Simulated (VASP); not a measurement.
A run of VASP 6.6.1:

INCAR

```
PREC = Accurate ; ENCUT = 520
EDIFF = 1E-6 ; ISMEAR = 0
SIGMA = 0.05 ; LREAL = F
LASPH = T ; NELM = 150
ALGO = Normal ; ISIF = 2
LWAVE = F ; LCHARG = F
ISPIN = 2 ; MAGMOM = 0 0 0 0 0 0 2 0
LORBIT = 11 ; LDIPOL = T
IDIPOL = 3 ; DIPOL = 0.5 0.5 0.499
GGA = PS ; NBANDS = 32
KPAR = 4
```

KPOINTS

```
Automatic mesh
0
Gamma
  9 9 1
```

Contents of POSCAR:

```
Si3O
1.0
    3.8248883485      0.0000000000      0.0000000000
   -1.9124441742      3.3124504764      0.0000000000
    0.0000000000      0.0000000000     26.7711317360
Si O
6 2
Direct
    0.6666666667      0.3333333333      0.3175061885
    0.3333333333      0.6666666667      0.3472707444
    0.3333333333      0.6666666667      0.4356241103
    0.6672193907      0.3344822257      0.4652813315
    0.6484833034      0.2981041685      0.5512750270
    0.1542047717      0.3096278688      0.5998599707
    0.0143437991     -0.1120624189      0.6368798568
    0.3025599006     -0.2611459944      0.6356881757
```

Potentials or basis: VASP PAW PBE potentials, release 64 (Si, O).

Launch:

```bash
$ cat potpaw_PBE.64/Si/POTCAR potpaw_PBE.64/O/POTCAR > POTCAR
$ mpirun -np 4 vasp_std > vasp.out
```

Hardware: 4 MPI ranks on Oxide Virtual Turin-like Processor, with other jobs on the host.

Q: Estimate the wall time of this run.

A: It took 15 min on 4 MPI ranks on Oxide Virtual Turin-like Processor (shared host), peak memory 0.91 GiB a rank. Counts: scf iterations 37, k points 41.
